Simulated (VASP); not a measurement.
# WSe2 in VASP: single point with PBE

Aim: the single point of WSe2 with PBE.

Everything below comes from runs of VASP 6.6.1. Logs are shortened: lines on timing, memory, paths and dates and some standing lists are left out, and cuts for length are marked.

### Step 1. The cell of the first run

The cell holds a slab with vacuum, 6 atoms: a = 3.318 Å, b = 3.318 Å, c = 24.069 Å, α = 90.00°, β = 90.00°, γ = 120.00°.

### Step 2. Single point, PBE

INCAR reads:

```
PREC = Accurate ; ENCUT = 500
EDIFF = 1E-6 ; ISMEAR = 0
SIGMA = 0.1 ; LREAL = F
LASPH = T ; NELM = 120
ALGO = Normal ; ISIF = 2
LWAVE = F ; LCHARG = T
GGA = PE ; LELF = T
LVHAR = T ; NBANDS = 35
GGA_COMPAT = F
```

KPOINTS reads:

```
regular mesh
0
Gamma
  6 6 1
```

POSCAR reads:

```
WSe2
1.0
    3.3178532690      0.0000000000      0.0000000000
   -1.6589266345      2.8733452170      0.0000000000
    0.0000000000      0.0000000000     24.0685192700
W Se
2 4
Direct
    0.6666666700      0.3333333300      0.1415375200
    0.3333333300      0.6666666700      0.8584624800
    0.3333333300      0.6666666700      0.2105944900
    0.6666666700      0.3333333300      0.9275621000
    0.3333333300      0.6666666700      0.0724379000
    0.6666666700      0.3333333300      0.7894055100
```

Potentials or basis: VASP PAW PBE potentials, release 64 (W_sv, Se).

Command:

```sh
cat potpaw_PBE.64/W_sv/POTCAR potpaw_PBE.64/Se/POTCAR > POTCAR
mpirun -np 1 vasp_std > vasp.out
```

OUTCAR:

```text
PREC = Accurate
   ENCUT = 500
   EDIFF = 1E-6
   ISMEAR = 0
   LREAL = F
   LASPH = T
   NELM = 120
   ISIF = 2
   GGA = PE

 ion  position               nearest neighbor table
   1  0.667  0.333  0.142-   3 2.54   3 2.54   3 2.54   5 2.54   5 2.54   5 2.54
   2  0.333  0.667  0.858-   6 2.54   6 2.54   6 2.54   4 2.54   4 2.54   4 2.54
   3  0.333  0.667  0.211-   1 2.54   1 2.54   1 2.54
   4  0.667  0.333  0.928-   2 2.54   2 2.54   2 2.54
   5  0.333  0.667  0.072-   1 2.54   1 2.54   1 2.54
   6  0.667  0.333  0.789-   2 2.54   2 2.54   2 2.54

  LATTYP: Found a hexagonal cell.
 ALAT       =     3.3178532690
 C/A-ratio  =     7.2542446331

  Lattice vectors:

 A1 = (   3.3178532690,   0.0000000000,   0.0000000000)
 A2 = (  -1.6589266345,   2.8733452170,   0.0000000000)
 A3 = (   0.0000000000,   0.0000000000,  24.0685192700)

Analysis of symmetry for initial positions (statically):
=====================================================================
 Subroutine PRICEL returns:
 Original cell was already a primitive cell.

 Routine SETGRP: Setting up the symmetry group for a
 hexagonal supercell.

 Subroutine GETGRP returns: Found 12 space group operations
 (whereof 12 operations were pure point group operations)
 out of a pool of 24 trial point group operations.

The static configuration has the point symmetry D_3d.

Analysis of symmetry for dynamics (positions and initial velocities):
=====================================================================
 Subroutine PRICEL returns:
 Original cell was already a primitive cell.

 Routine SETGRP: Setting up the symmetry group for a
 hexagonal supercell.

 Subroutine GETGRP returns: Found 12 space group operations
 (whereof 12 operations were pure point group operations)
 out of a pool of 24 trial point group operations.

The dynamic configuration has the point symmetry D_3d.

 Subroutine INISYM returns: Found 12 space group operations
 (whereof 12 operations are pure point group operations),
 and found     1 'primitive' translations

----------------------------------------------------------------------------------------

                                     Primitive cell

  volume of cell :     229.4533

  direct lattice vectors                    reciprocal lattice vectors
     3.317853269  0.000000000  0.000000000     0.301399706  0.174013201  0.000000000
    -1.658926634  2.873345217  0.000000000     0.000000000  0.348026403  0.000000000
     0.000000000  0.000000000 24.068519270     0.000000000  0.000000000  0.041548048

  length of vectors
     3.317853269  3.317853269 24.068519270     0.348026403  0.348026403  0.041548048

  position of ions in fractional coordinates (direct lattice)
     0.666666670  0.333333330  0.141537520
     0.333333330  0.666666670  0.858462480
     0.333333330  0.666666670  0.210594490
     0.666666670  0.333333330  0.927562100
     0.333333330  0.666666670  0.072437900
     0.666666670  0.333333330  0.789405510

  ion indices of the primitive-cell ions
   primitive index   ion index
                 1           1
                 2           2
                 3           3
                 4           4
                 5           5
                 6           6

----------------------------------------------------------------------------------------

 KPOINTS: regular mesh

Automatic generation of k-mesh.
 Grid dimensions read from file:
 generate k-points for:    6    6    1

 Generating k-lattice:

  Cartesian coordinates                     Fractional coordinates (reciprocal lattice)
     0.050233284  0.029002200  0.000000000     0.166666667  0.000000000  0.000000000
     0.000000000  0.058004400  0.000000000     0.000000000  0.166666667  0.000000000
     0.000000000  0.000000000  0.041548048     0.000000000  0.000000000  1.000000000

  Length of vectors
     0.058004400  0.058004400  0.041548048

  Shift w.r.t. Gamma in fractional coordinates (k-lattice)
     0.000000000  0.000000000  0.000000000

 Subroutine IBZKPT returns following result:
 ===========================================

 Found      7 irreducible k-points:

 Following reciprocal coordinates:
            Coordinates               Weight
  0.000000  0.000000  0.000000      1.000000
  0.166667  0.000000  0.000000      6.000000
  0.333333  0.000000  0.000000      6.000000
  0.500000  0.000000  0.000000      3.000000
  0.166667  0.166667  0.000000      6.000000
  0.333333  0.166667  0.000000     12.000000
  0.333333  0.333333  0.000000      2.000000
   k-points           NKPTS =      7   k-points in BZ     NKDIM =      7   number of bands    NBANDS=     35
   number of dos      NEDOS =    301   number of ions     NIONS =      6
   total plane-waves  NPLWV = 103680
   dimension x,y,z NGX =    24 NGY =   24 NGZ =  180
   dimension x,y,z NGXF=    48 NGYF=   48 NGZF=  360
   ions per type =               2   4
   NGX,Y,Z   is equivalent  to a cutoff of  12.03, 12.03, 12.43 a.u.
   NGXF,Y,Z  is equivalent  to a cutoff of  24.05, 24.05, 24.87 a.u.
 SYSTEM =  unknown system
   PREC   = accura    normal or accurate (medium, high low for compatibility)
   ISTART =      0    job   : 0-new  1-cont  2-samecut
   ICHARG =      2    charge: 1-file 2-atom 10-const
   ISPIN  =      1    spin polarized calculation?
   LNONCOLLINEAR =      F non collinear calculations
   LSORBIT =      F    spin-orbit coupling
   LASPH  =      T    aspherical Exc in radial PAW
   ENCUT  =  500.0 eV  36.75 Ry    6.06 a.u.   6.05  6.05 43.88*2*pi/ulx,y,z
   NELM   =    120;   NELMIN=  2; NELMDL= -5     # of ELM steps
   EDIFF  = 0.1E-05   stopping-criterion for ELM
   LREAL  =      F    real-space projection
   EDIFFG = 0.1E-04   stopping-criterion for IOM
   NSW    =      0    number of steps for IOM
   IBRION =     -1    ionic relax: 0-MD 1-quasi-New 2-CG
   NFREE  =      0    steps in history (QN), initial steepest desc. (CG)
   ISIF   =      2    stress and relaxation
   ISYM   =      2    0-nonsym 1-usesym 2-fastsym
   POTIM  = 0.5000    time-step for ionic-motion
   TEBEG  =    0.0;   TEEND  =   0.0 temperature during run
   PSTRESS=    0.0 pullay stress
   NELECT =      52.0000    total number of electrons
   NUPDOWN=      -1.0000    fix difference up-down
   EMIN   =  10.00;   EMAX   =-10.00  energy-range for DOS
   EFERMI =   0.00;   METHOD = LEGACY
   ISMEAR =     0;   SIGMA  =   0.10  broadening in eV -4-tet -1-fermi 0-gaus
   EFERMI_NEDOS =   21; number of points for ismear=-14 and -15
   IALGO  =     38    algorithm
   IMIX   =      4    mixing-type and parameters
     AMIX     =   0.40;   BMIX     =  1.00
     AMIX_MAG =   1.60;   BMIX_MAG =  1.00
  volume/ion in A,a.u.               =      38.24       258.07
  Fermi-wavevector in a.u.,A,eV,Ry     =   0.998109  1.886152 13.554408  0.996221
  Thomas-Fermi vector in A             =   2.130310
   LORBIT       =      0    0 simple, 1 ext, 2 COOP (PROOUT), +10 PAW based schemes
   GGA     = PE    functional components
   LHFCALC =     F    Hartree Fock is set to
   AEXX    =    0.0000 exact exchange contribution
   IVDW    =     0    specifies the selected vdW correction
   LEPSILON=     F    determine dielectric tensor
   LRPA    =     F    only Hartree local field effects (RPA)
 non-spin polarized calculation
 Gauss-broadening in eV      SIGMA  =   0.10
  energy-cutoff  :      500.00
  volume of cell :      229.45
 maximum number of plane-waves:      5868
   NGX = 13   NGY = 13   NGZ = 87

 number of electron      51.9999985 magnetization

 Free energy of the ion-electron system (eV)
  ---------------------------------------------------
  ext. energy  EPLUGINS =         0.00000000
  ---------------------------------------------------
  free energy    TOTEN  =       -43.22114406 eV

  energy without entropy =      -43.22114406  energy(sigma->0) =      -43.22114406

 E-fermi :   1.4459     XC(G=0):  -6.2259

 val. band max:        0.8008167589   @ k =   0.0000   0.0000   0.0000
 cond. band min:       2.2692123341   @ k =   0.3333   0.3333   0.0000
 fundamental gap:      1.4683955752
 Fermi energy:         1.4459021258

 k-point     1 :       0.0000    0.0000    0.0000
  band No.  band energies     occupation
      1     -73.3012      2.00000
      2     -73.3012      2.00000
      3     -37.5309      2.00000
      4     -37.5309      2.00000
      5     -37.4276      2.00000
      6     -37.4276      2.00000
[... 27 lines left out ...]
     34       3.8987      0.00000
     35       5.0679      0.00000

 k-point     2 :       0.1667    0.0000    0.0000
  band No.  band energies     occupation
      1     -73.2990      2.00000
      2     -73.2990      2.00000
      3     -37.5207      2.00000
      4     -37.5206      2.00000
      5     -37.4813      2.00000
      6     -37.4813      2.00000
[... 27 lines left out ...]
     34       4.2914      0.00000
     35       5.8411      0.00000

 k-point     3 :       0.3333    0.0000    0.0000
  band No.  band energies     occupation
      1     -73.2944      2.00000
      2     -73.2944      2.00000
      3     -37.5870      2.00000
      4     -37.5870      2.00000
      5     -37.5001      2.00000
      6     -37.5001      2.00000
[... 27 lines left out ...]
     34       5.0336      0.00000
     35       6.5791      0.00000

 k-point     4 :       0.5000    0.0000    0.0000
  band No.  band energies     occupation
      1     -73.2922      2.00000
      2     -73.2921      2.00000
      3     -37.6391      2.00000
      4     -37.6391      2.00000
      5     -37.4898      2.00000
      6     -37.4898      2.00000
[... 27 lines left out ...]
     34       5.0936      0.00000
     35       5.2534      0.00000

 k-point     5 :       0.1667    0.1667    0.0000
  band No.  band energies     occupation
      1     -73.2956      2.00000
      2     -73.2955      2.00000
      3     -37.5509      2.00000
      4     -37.5509      2.00000
      5     -37.5052      2.00000
      6     -37.5052      2.00000
[... 27 lines left out ...]
     34       5.1090      0.00000
     35       6.8029      0.00000

 k-point     6 :       0.3333    0.1667    0.0000
  band No.  band energies     occupation
      1     -73.2922      2.00000
      2     -73.2921      2.00000
      3     -37.6127      2.00000
      4     -37.6127      2.00000
      5     -37.5050      2.00000
      6     -37.5050      2.00000
[... 27 lines left out ...]
     34       5.3261      0.00000
     35       6.2099      0.00000

 k-point     7 :       0.3333    0.3333    0.0000
  band No.  band energies     occupation
      1     -73.2910      2.00000
      2     -73.2910      2.00000
      3     -37.5867      2.00000
      4     -37.5867      2.00000
      5     -37.5639      2.00000
      6     -37.5638      2.00000
[... 27 lines left out ...]
     34       5.5898      0.00000
     35       6.7166      0.00000

------------------------ aborting loop because EDIFF is reached ----------------------------------------

  FORCE on cell =-STRESS in cart. coord.  units (eV):
  Direction    XX          YY          ZZ          XY          YZ          ZX
  --------------------------------------------------------------------------------------
  -------------------------------------------------------------------------------------
  Total        1.1040798      1.1040798      2.4612326     -0.0000000      0.0000000      0.0000000
  in kB        7.7093311      7.7093311     17.1857656     -0.0000000      0.0000000      0.0000000
  external PRESSURE =      10.8681426 kB  Pullay stress =       0.0000000 kB

 VOLUME and BASIS-vectors are now :
 -----------------------------------------------------------------------------
  energy-cutoff  :      500.00
  volume of cell :      229.45
      direct lattice vectors                 reciprocal lattice vectors
     3.317853269  0.000000000  0.000000000     0.301399706  0.174013201  0.000000000
    -1.658926634  2.873345217  0.000000000     0.000000000  0.348026403  0.000000000
     0.000000000  0.000000000 24.068519270     0.000000000  0.000000000  0.041548048

 POSITION                                       TOTAL-FORCE (eV/Angst)
 -----------------------------------------------------------------------------------
      1.65893      0.95778      3.40660        -0.000000      0.000000      0.005801
     -0.00000      1.91556     20.66192         0.000000     -0.000000     -0.005801
     -0.00000      1.91556      5.06870         0.000000     -0.000000      0.344119
      1.65893      0.95778     22.32505        -0.000000      0.000000      0.299282
     -0.00000      1.91556      1.74347        -0.000000     -0.000000     -0.299282
      1.65893      0.95778     18.99982        -0.000000      0.000000     -0.344119
 -----------------------------------------------------------------------------------
    total drift:                                0.000000     -0.000000      0.000000

  FREE ENERGIE OF THE ION-ELECTRON SYSTEM (eV)
  ---------------------------------------------------
  free  energy   TOTEN  =       -43.2211440557 eV

  energy  without entropy=      -43.2211440557  energy(sigma->0) =      -43.22114406
```

Run time: 52 s. Hardware: 1 thread of Intel Xeon Platinum 8559C (Emerald Rapids), shared host; peak memory 0.31 GiB.

Results:

- Free energy: -43.2211 eV
- Largest force: 0.344 eV/Å
- Band gap on the k mesh: 1.47 eV (least direct gap 1.49 eV)

Forces in eV/Å, atoms in the order of the input:
```
W    0.000  0.000  0.006
W    0.000  0.000 -0.006
Se   0.000  0.000  0.344
Se   0.000  0.000  0.299
Se   0.000  0.000 -0.299
Se   0.000  0.000 -0.344
```

Caveat: there is no dipole correction, which matters where the two faces differ; spin-orbit coupling is left out, which moves the levels of the heavy elements.
